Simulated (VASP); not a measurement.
# Bi3Rh4 (P1) in VASP: further runs

Runs on Bi3Rh4. Level: PBE. Tasks: single point.

Everything below comes from runs of VASP 6.6.1. Logs are shortened: lines on timing, memory, paths and dates and some standing lists are left out, and cuts for length are marked.

### Step 1. The cell of the first run

The typed cell holds 7 atoms: a = 7.224 Å, b = 4.233 Å, c = 5.672 Å, α = 89.81°, β = 90.93°, γ = 91.31°.

### Step 2. Single point, PBE

Contents of INCAR:

```
PREC     = Accurate       # precision mode
ENCUT    = 400            # plane-wave cutoff, eV
EDIFF    = 1E-6           # SCF threshold, eV
ISMEAR   = 0              # smearing method
SIGMA    = 0.1            # smearing width, eV
LREAL    = False          # projectors in reciprocal space
LASPH    = True           # aspherical terms in the spheres
NELM     = 120            # most SCF steps
ALGO     = Normal         # electronic algorithm
ISIF     = 2              # what is computed and relaxed
LWAVE    = False          # write WAVECAR
LCHARG   = False          # write CHGCAR
GGA      = PE             # functional
NBANDS   = 62             # bands
GGA_COMPAT= False
```

Contents of KPOINTS:

```
Automatic mesh
0
Gamma
  2 4 3
```

Contents of POSCAR:

```
Bi3Rh4
1.0
    6.2974860000      3.5395770000     -0.0581710000
   -2.1579880000      3.6414680000      0.0066930000
   -0.0448610000     -0.0152110000      5.6722770000
Rh Bi
4 3
Direct
    0.9458763774      0.9515954176     -0.0027919041
    0.5094217173      0.5203706408      0.9724824317
    0.9755277108      0.9646375316      0.5162810461
    0.5186401056      0.5039768133      0.4315973456
    0.1672195296      0.4739912380      0.2768605807
    0.6520760288      0.0067599026      0.2978951258
    0.3470147784      0.0369809123      0.8078585872
```

Potentials or basis: VASP PAW PBE potentials, release 64 (Rh_pv, Bi_d).

The run is started by

```
cat potpaw_PBE.64/Rh_pv/POTCAR potpaw_PBE.64/Bi_d/POTCAR > POTCAR
mpirun -np 1 vasp_std > vasp.out
```

OUTCAR:

```text
PREC = Accurate
   ENCUT = 400
   EDIFF = 1E-6
   ISMEAR = 0
   LREAL = False
   LASPH = True
   NELM = 120
   ISIF = 2
   GGA = PE

 ion  position               nearest neighbor table
   1  0.946  0.952  0.997-   3 2.74   6 2.76   3 2.95   5 3.03   7 3.12   5 3.12
   2  0.509  0.520  0.972-   7 2.51   4 2.60   7 2.66   6 2.93   6 3.03   5 3.04   4 3.07
   3  0.976  0.965  0.516-   6 2.64   1 2.74   5 2.88   5 2.88   1 2.95   7 3.14
   4  0.519  0.504  0.432-   6 2.44   6 2.46   2 2.60   5 2.67   2 3.07   7 3.15   7 3.38
   5  0.167  0.474  0.277-   4 2.67   3 2.88   3 2.88   1 3.03   2 3.04   1 3.12   7 3.53   7 3.76
                             7 3.79
   6  0.652  0.007  0.298-   4 2.44   4 2.46   3 2.64   1 2.76   2 2.93   2 3.03   7 3.52   7 3.67

   7  0.347  0.037  0.808-   2 2.51   2 2.66   1 3.12   3 3.14   4 3.15   4 3.38   6 3.52   5 3.53
                             6 3.67   5 3.76   5 3.79

  LATTYP: Found a triclinic cell.
 ALAT       =     8.4563366583
 B/A-ratio  =     0.5005568007
 C/A-ratio  =     0.6707957618
 COS(alpha) =     0.0033061536
 COS(beta)  =     0.0155456177
 COS(gamma) =     0.5201416420

  Lattice vectors:

 A1 = (   8.4554740000,  -0.1018910000,  -0.0648640000)
 A2 = (   2.1579880000,  -3.6414680000,  -0.0066930000)
 A3 = (   0.0448610000,   0.0152110000,  -5.6722770000)

Analysis of symmetry for initial positions (statically):
=====================================================================
 Subroutine PRICEL returns:
 Original cell was already a primitive cell.

 Routine SETGRP: Setting up the symmetry group for a
 triclinic supercell.

 Subroutine GETGRP returns: Found  1 space group operations
 (whereof  1 operations were pure point group operations)
 out of a pool of  2 trial point group operations.

The static configuration has the point symmetry C_1 .

Analysis of symmetry for dynamics (positions and initial velocities):
=====================================================================
 Subroutine PRICEL returns:
 Original cell was already a primitive cell.

 Routine SETGRP: Setting up the symmetry group for a
 triclinic supercell.

 Subroutine GETGRP returns: Found  1 space group operations
 (whereof  1 operations were pure point group operations)
 out of a pool of  2 trial point group operations.

The dynamic configuration has the point symmetry C_1 .

 Subroutine INISYM returns: Found  1 space group operations
 (whereof  1 operations are pure point group operations),
 and found     1 'primitive' translations

----------------------------------------------------------------------------------------

                                     Primitive cell

  volume of cell :     173.3923

  direct lattice vectors                    reciprocal lattice vectors
     6.297486000  3.539577000 -0.058171000     0.119125936  0.070593719  0.001131452
    -2.157988000  3.641468000  0.006693000    -0.115787029  0.205998079 -0.000363326
    -0.044861000 -0.015211000  5.672277000     0.001358297  0.000480894  0.176308077

  length of vectors
     7.224286755  4.232876823  5.672474790     0.138476503  0.236309070  0.176313965

  position of ions in fractional coordinates (direct lattice)
     0.945876377  0.951595418  0.997208096
     0.509421717  0.520370641  0.972482432
     0.975527711  0.964637532  0.516281046
     0.518640106  0.503976813  0.431597346
     0.167219530  0.473991238  0.276860581
     0.652076029  0.006759903  0.297895126
     0.347014778  0.036980912  0.807858587

  ion indices of the primitive-cell ions
   primitive index   ion index
                 1           1
                 2           2
                 3           3
                 4           4
                 5           5
                 6           6
                 7           7

----------------------------------------------------------------------------------------

 KPOINTS: Automatic mesh

Automatic generation of k-mesh.
 Grid dimensions read from file:
 generate k-points for:    2    4    3

 Generating k-lattice:

  Cartesian coordinates                     Fractional coordinates (reciprocal lattice)
     0.059562968  0.035296859  0.000565726     0.500000000 -0.000000000 -0.000000000
    -0.028946757  0.051499520 -0.000090831    -0.000000000  0.250000000  0.000000000
     0.000452766  0.000160298  0.058769359     0.000000000 -0.000000000  0.333333333

  Length of vectors
     0.069238252  0.059077268  0.058771322

  Shift w.r.t. Gamma in fractional coordinates (k-lattice)
     0.000000000  0.000000000  0.000000000

 Subroutine IBZKPT returns following result:
 ===========================================

 Found     14 irreducible k-points:

 Following reciprocal coordinates:
            Coordinates               Weight
  0.000000  0.000000  0.000000      1.000000
  0.500000 -0.000000  0.000000      1.000000
 -0.000000  0.250000 -0.000000      2.000000
  0.500000  0.250000  0.000000      2.000000
 -0.000000  0.500000 -0.000000      1.000000
  0.500000  0.500000  0.000000      1.000000
  0.000000 -0.000000  0.333333      2.000000
  0.500000 -0.000000  0.333333      2.000000
  0.000000  0.250000  0.333333      2.000000
  0.500000  0.250000  0.333333      2.000000
  0.000000  0.500000  0.333333      2.000000
  0.500000  0.500000  0.333333      2.000000
 -0.000000 -0.250000  0.333333      2.000000
  0.500000 -0.250000  0.333333      2.000000
   k-points           NKPTS =     14   k-points in BZ     NKDIM =     14   number of bands    NBANDS=     62
   number of dos      NEDOS =    301   number of ions     NIONS =      7
   total plane-waves  NPLWV =  53760
   dimension x,y,z NGX =    48 NGY =   28 NGZ =   40
   dimension x,y,z NGXF=    96 NGYF=   56 NGZF=   80
   ions per type =               4   3
   NGX,Y,Z   is equivalent  to a cutoff of  11.05, 11.00, 11.72 a.u.
   NGXF,Y,Z  is equivalent  to a cutoff of  22.09, 21.99, 23.45 a.u.
 SYSTEM =  unknown system
   PREC   = accura    normal or accurate (medium, high low for compatibility)
   ISTART =      0    job   : 0-new  1-cont  2-samecut
   ICHARG =      2    charge: 1-file 2-atom 10-const
   ISPIN  =      1    spin polarized calculation?
   LNONCOLLINEAR =      F non collinear calculations
   LSORBIT =      F    spin-orbit coupling
   LASPH  =      T    aspherical Exc in radial PAW
   ENCUT  =  400.0 eV  29.40 Ry    5.42 a.u.  11.78  6.90  9.25*2*pi/ulx,y,z
   NELM   =    120;   NELMIN=  2; NELMDL= -5     # of ELM steps
   EDIFF  = 0.1E-05   stopping-criterion for ELM
   LREAL  =      F    real-space projection
   EDIFFG = 0.1E-04   stopping-criterion for IOM
   NSW    =      0    number of steps for IOM
   IBRION =     -1    ionic relax: 0-MD 1-quasi-New 2-CG
   NFREE  =      0    steps in history (QN), initial steepest desc. (CG)
   ISIF   =      2    stress and relaxation
   ISYM   =      2    0-nonsym 1-usesym 2-fastsym
   POTIM  = 0.5000    time-step for ionic-motion
   TEBEG  =    0.0;   TEEND  =   0.0 temperature during run
   PSTRESS=    0.0 pullay stress
   NELECT =     105.0000    total number of electrons
   NUPDOWN=      -1.0000    fix difference up-down
   EMIN   =  10.00;   EMAX   =-10.00  energy-range for DOS
   EFERMI =   0.00;   METHOD = LEGACY
   ISMEAR =     0;   SIGMA  =   0.10  broadening in eV -4-tet -1-fermi 0-gaus
   EFERMI_NEDOS =   21; number of points for ismear=-14 and -15
   IALGO  =     38    algorithm
   IMIX   =      4    mixing-type and parameters
     AMIX     =   0.40;   BMIX     =  1.00
     AMIX_MAG =   1.60;   BMIX_MAG =  1.00
  volume/ion in A,a.u.               =      24.77       167.16
  Fermi-wavevector in a.u.,A,eV,Ry     =   1.385037  2.617340 26.100427  1.918327
  Thomas-Fermi vector in A             =   2.509485
   LORBIT       =      0    0 simple, 1 ext, 2 COOP (PROOUT), +10 PAW based schemes
   GGA     = PE    functional components
   LHFCALC =     F    Hartree Fock is set to
   AEXX    =    0.0000 exact exchange contribution
   IVDW    =     0    specifies the selected vdW correction
   LEPSILON=     F    determine dielectric tensor
   LRPA    =     F    only Hartree local field effects (RPA)
 non-spin polarized calculation
 Gauss-broadening in eV      SIGMA  =   0.10
  energy-cutoff  :      400.00
  volume of cell :      173.39
 maximum number of plane-waves:      3161
 NGX is ok and might be reduce to    48
   NGX = 23   NGY = 13   NGZ = 19

 number of electron     104.9999986 magnetization

 Free energy of the ion-electron system (eV)
  ---------------------------------------------------
  ext. energy  EPLUGINS =         0.00000000
  ---------------------------------------------------
  free energy    TOTEN  =       -37.02385028 eV

  energy without entropy =      -36.98935295  energy(sigma->0) =      -37.00660161

 E-fermi :   6.8435     XC(G=0): -10.6489

 val. band max:        6.8347423850   @ k =   0.5000  -0.0000   0.0000
 cond. band min:       6.8646190756   @ k =   0.5000   0.2500   0.0000
 fundamental gap:      0.0298766906
 Fermi energy:         6.8435117792

 k-point     1 :       0.0000    0.0000    0.0000
  band No.  band energies     occupation
      1     -39.1089      2.00000
      2     -39.0159      2.00000
      3     -38.9280      2.00000
      4     -38.8694      2.00000
      5     -38.6864      2.00000
      6     -38.6480      2.00000
[... 54 lines left out ...]
     61      11.2519      0.00000
     62      12.3272      0.00000

 k-point     2 :       0.5000   -0.0000    0.0000
  band No.  band energies     occupation
      1     -39.1089      2.00000
      2     -39.0159      2.00000
      3     -38.9280      2.00000
      4     -38.8695      2.00000
      5     -38.6864      2.00000
      6     -38.6481      2.00000
[... 54 lines left out ...]
     61      11.0162      0.00000
     62      12.3499      0.00000

 k-point     3 :      -0.0000    0.2500   -0.0000
  band No.  band energies     occupation
      1     -39.1104      2.00000
      2     -39.0150      2.00000
      3     -38.9287      2.00000
      4     -38.8692      2.00000
      5     -38.6861      2.00000
      6     -38.6479      2.00000
[... 704 lines left out ...]
     61      12.0120      0.00000
     62      12.4226      0.00000

 k-point    14 :       0.5000   -0.2500    0.3333
  band No.  band energies     occupation
      1     -39.1095      2.00000
      2     -38.9906      2.00000
      3     -38.9305      2.00000
      4     -38.8639      2.00000
      5     -38.7088      2.00000
      6     -38.6107      2.00000
[... 54 lines left out ...]
     61      11.1890      0.00000
     62      12.8320      0.00000

------------------------ aborting loop because EDIFF is reached ----------------------------------------

  FORCE on cell =-STRESS in cart. coord.  units (eV):
  Direction    XX          YY          ZZ          XY          YZ          ZX
  --------------------------------------------------------------------------------------
  -------------------------------------------------------------------------------------
  Total       -3.4984224      1.5828323     -2.6050767     -3.4444214      1.1862067      0.4005365
  in kB      -32.3260832     14.6256695    -24.0713999    -31.8271034     10.9607740      3.7010327
  external PRESSURE =     -13.9239379 kB  Pullay stress =       0.0000000 kB

 VOLUME and BASIS-vectors are now :
 -----------------------------------------------------------------------------
  energy-cutoff  :      400.00
  volume of cell :      173.39
      direct lattice vectors                 reciprocal lattice vectors
     6.297486000  3.539577000 -0.058171000     0.119125936  0.070593719  0.001131452
    -2.157988000  3.641468000  0.006693000    -0.115787029  0.205998079 -0.000363326
    -0.044861000 -0.015211000  5.672277000     0.001358297  0.000480894  0.176308077

 POSITION                                       TOTAL-FORCE (eV/Angst)
 -----------------------------------------------------------------------------------
      3.85838      6.79804      5.60779         0.726970      0.518121     -0.264446
      2.04150      3.68326      5.49004         0.284058      1.254822     -0.296747
      4.03853      6.95780      2.87820         1.066498      0.580837      0.609207
      2.15919      3.66442      2.42134        -1.361053     -1.285709      3.471001
      0.01778      2.31370      1.56388        -1.616269     -0.731903     -0.347240
      4.07849      2.32816      1.65186         1.781687      1.512415     -1.821565
      2.06927      1.35066      4.56246        -0.881891     -1.848583     -1.350210
 -----------------------------------------------------------------------------------
    total drift:                               -0.002092     -0.000611      0.001813

  FREE ENERGIE OF THE ION-ELECTRON SYSTEM (eV)
  ---------------------------------------------------
  free  energy   TOTEN  =       -37.0238502777 eV

  energy  without entropy=      -36.9893529485  energy(sigma->0) =      -37.00660161
```

Wall time 100 s (1 thread of Intel Xeon (Emerald Rapids), shared host); peak memory 0.26 GiB.

Results:

```
Free energy            : -37.0239 eV
Pressure               : -1.4 GPa
Largest force          : 3.944 eV/Å
Band gap on the k mesh : zero (an odd number of electrons rules out a gap without spin polarisation)
```

Forces in eV/Å, atoms in the order of the input:
```
Rh   0.727  0.518 -0.264
Rh   0.284  1.255 -0.297
Rh   1.066  0.581  0.609
Rh  -1.361 -1.286  3.471
Bi  -1.616 -0.732 -0.347
Bi   1.782  1.512 -1.822
Bi  -0.882 -1.849 -1.350
```

Caveat: the k points lie up to 0.44 Å⁻¹ apart, too coarse for converged energies and pressures of a metal; spin-orbit coupling is left out, which moves the levels of the heavy elements; forces of over 1 eV/Å act on the atoms, so gaps and moduli don't describe the material at rest.

### Step 3. Single point, PBE

Contents of INCAR:

```
PREC = Accurate ; ENCUT = 400
EDIFF = 1E-6 ; ISMEAR = 0
SIGMA = 0.1 ; LREAL = False
LASPH = True ; NELM = 120
ALGO = Normal ; ISIF = 2
LWAVE = False ; LCHARG = True
GGA = PE ; LELF = True
LVHAR = True ; NBANDS = 62
GGA_COMPAT = False
```

KPOINTS is that of step 2.

Contents of POSCAR:

```
Bi3Rh4
1.0
    6.2974860000      3.5395770000     -0.0581710000
   -2.1579880000      3.6414680000      0.0066930000
   -0.0448610000     -0.0152110000      5.6722770000
Rh Bi
4 3
Direct
    0.9477479978      0.9474286932     -0.0053722150
    0.5106198535      0.5175547252      0.9757582843
    0.9737245974      0.9712781284      0.5191251713
    0.5159080649      0.5034104049      0.4357505041
    0.1669875495      0.4707397109      0.2791981372
    0.6534956836      0.0096856678      0.2961896380
    0.3471333026      0.0336395815      0.8047145691
```

Potentials or basis: VASP PAW PBE potentials, release 64 (Rh_pv, Bi_d).

The run is started by

```
cat potpaw_PBE.64/Rh_pv/POTCAR potpaw_PBE.64/Bi_d/POTCAR > POTCAR
mpirun -np 1 vasp_std > vasp.out
```

Run time: 90 s. Hardware: 1 thread of Intel Xeon (Emerald Rapids), shared host; peak memory 0.26 GiB.

The run converged. Its results:

```
Free energy            : -37.2076 eV
Pressure               : -2.1 GPa
Largest force          : 3.670 eV/Å
Band gap on the k mesh : zero (an odd number of electrons rules out a gap without spin polarisation)
```

Forces in eV/Å, atoms in the order of the input:
```
Rh   0.699  0.519 -0.168
Rh   0.232  1.101 -0.345
Rh   1.144  0.532  0.556
Rh  -1.284 -0.889  3.321
Bi  -1.676 -0.683 -0.413
Bi   1.683  1.097 -1.743
Bi  -0.798 -1.678 -1.210
```

Stress tensor (GPa, compression positive):
```
-3.58 -2.66  0.46
-2.66  0.03  1.22
 0.46  1.22 -2.66
```

Levels at points of the mesh, in eV from the Fermi level:
```csv
k point,band 48,band 49,band 50,band 51,band 52,band 53,band 54,band 55,band 56,band 57
"(0.00, 0.00, 0.00)",-0.49,-0.39,-0.25,-0.17,-0.03,0.00,0.18,1.54,2.09,2.73
"(0.50, 0.00, 0.00)",-0.62,-0.36,-0.25,-0.11,0.00,0.69,1.05,1.29,1.93,2.13
"(0.00, 0.50, 0.00)",-0.69,-0.44,-0.32,-0.21,-0.17,-0.03,0.17,0.22,1.16,1.50
"(0.50, 0.50, 0.00)",-0.65,-0.55,-0.37,-0.26,-0.21,-0.09,0.05,0.21,0.89,1.43
```

Caveat: the k points lie up to 0.44 Å⁻¹ apart, too coarse for converged energies and pressures of a metal; spin-orbit coupling is left out, which moves the levels of the heavy elements; forces of over 1 eV/Å act on the atoms, so gaps and moduli don't describe the material at rest.

### Step 4. Single point, PBE

Contents of INCAR:

```
SYSTEM = Bi3Rh4
ALGO = Normal
EDIFF = 1E-6
ENCUT = 400
GGA = PE
GGA_COMPAT = .FALSE.
ISIF = 2
ISMEAR = 0
LASPH = .TRUE.
LCHARG = .FALSE.
LREAL = .FALSE.
LWAVE = .FALSE.
NBANDS = 62
NELM = 120
PREC = Accurate
SIGMA = 0.1
```

Contents of KPOINTS:

```
k-points
0
G
  2 4 3
  0 0 0
```

Contents of POSCAR:

```
Bi3Rh4
1.0
    6.2974860000      3.5395770000     -0.0581710000
   -2.1579880000      3.6414680000      0.0066930000
   -0.0448610000     -0.0152110000      5.6722770000
Rh Bi
4 3
Direct
    0.9497775502      0.9431821376     -0.0065515503
    0.5118332209      0.5146415343      0.9780274050
    0.9717054018      0.9772800353      0.5215348509
    0.5121736895      0.5035866484      0.4403311316
    0.1661210255      0.4682036088      0.2808243919
    0.6553048279      0.0132822656      0.2947105437
    0.3468480264      0.0307492519      0.8019008401
```

The run is started by

```
cat potpaw_PBE.64/Rh_pv/POTCAR potpaw_PBE.64/Bi_d/POTCAR > POTCAR
mpirun -np 1 vasp_std > vasp.out
```

It took 1.9 min on 1 thread of Intel Xeon (Emerald Rapids), shared host; peak memory 0.26 GiB.

It converged, with:

```yaml
Free_energy: -37.3934 eV
Pressure: -2.7 GPa
Largest_force: 3.342 eV/Å
Band_gap_on_the_k_mesh: zero (an odd number of electrons rules out a gap without spin polarisation)
```

Forces on the atoms (eV/Å):
```
Rh   0.678  0.518 -0.097
Rh   0.195  0.996 -0.328
Rh   1.237  0.515  0.543
Rh  -1.161 -0.542  3.087
Bi  -1.717 -0.642 -0.482
Bi   1.484  0.702 -1.641
Bi  -0.717 -1.547 -1.082
```

Stress tensor (GPa, compression positive):
```
-3.90 -2.06  0.56
-2.06 -1.35  1.34
 0.56  1.34 -2.95
```

Levels at points of the mesh, in eV from the Fermi level:
| k point | band 50 | band 51 | band 52 | band 53 | band 54 | band 55 | band 56 | band 57 |
| --- | --- | --- | --- | --- | --- | --- | --- | --- |
| (0.00, 0.00, 0.00) | -0.23 | -0.20 | -0.05 | -0.02 | 0.19 | 1.54 | 2.08 | 2.71 |
| (0.50, 0.00, 0.00) | -0.25 | -0.12 | 0.01 | 0.67 | 1.04 | 1.29 | 1.91 | 2.14 |
| (0.00, 0.50, 0.00) | -0.32 | -0.21 | -0.17 | -0.03 | 0.21 | 0.21 | 1.17 | 1.52 |
| (0.50, 0.50, 0.00) | -0.36 | -0.26 | -0.22 | -0.09 | 0.05 | 0.19 | 0.92 | 1.43 |

Caveat: the k points lie up to 0.44 Å⁻¹ apart, too coarse for converged energies and pressures of a metal; spin-orbit coupling is left out, which moves the levels of the heavy elements; forces of over 1 eV/Å act on the atoms, so gaps and moduli don't describe the material at rest.

### Step 5. Summary

```csv
cell,gap on the mesh (eV),pressure (GPa),largest force (eV/Å)
"as given, atomic positions A",none,-1.4,3.94
"as given, atomic positions B",none,-2.1,3.67
"as given, atomic positions C",none,-2.7,3.34
```

Alike in all rows: task single point; level PBE; potentials or basis VASP PAW PBE potentials, release 64 (Rh_pv, Bi_d); no spin polarisation; k mesh 2 × 4 × 3; cutoff (eV) 400; smearing gaussian 0.1 eV.

Caveats: all runs use coarse meshes; spin-orbit coupling is left out, which moves the levels of the heavy elements; forces of over 1 eV/Å act on the atoms, so gaps and moduli don't describe the material at rest.

Absolute energies hang on the potentials; compare differences alone.

The gap in the log of VASP goes by the Fermi energy; the results here count the filled bands.